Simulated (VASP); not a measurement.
# Si: single point with PBE+D3(BJ)

Crystal: Si.

```
Si
1.0
     0.00000    2.71074    2.71074
     2.71074    0.00000    2.71074
     2.71074    2.71074    0.00000
Si
2
Direct
  0.00000 0.00000 0.00000
  0.25000 0.25000 0.25000
```

```
Program             : VASP 6.6.1
Task                : single point
Functional          : PBE
Dispersion          : D3(BJ)
Potentials or basis : VASP PAW PBE potentials, release 64 (Si)
Cutoff              : 500 eV
k mesh              : 10 × 10 × 10
Occupations         : gaussian, width 0.02 eV
Spin                : no spin polarisation
```

```yaml
Pressure: -0.1 GPa
Band_gap_on_the_k_mesh: 0.57 eV (least direct gap 2.57 eV)
Dispersion_energy_per_atom: -0.316 eV
```

Levels at points of the mesh, in eV from the valence-band top:
```
           k point  band 2  band 3  band 4  band 5  band 6  band 7
(0.00, 0.00, 0.00)    0.00    0.00    0.00    2.57    2.57    2.57
(0.50, 0.00, 0.00)   -6.99   -1.20   -1.20    1.56    3.34    3.34
(0.50, 0.50, 0.00)   -7.83   -2.86   -2.86    0.70    0.70   10.16
```

Run time: 9.3 s on 1 thread of Intel Xeon 8481C, with other jobs on the host, peak memory 0.16 GiB.

A k mesh can miss the band edges.
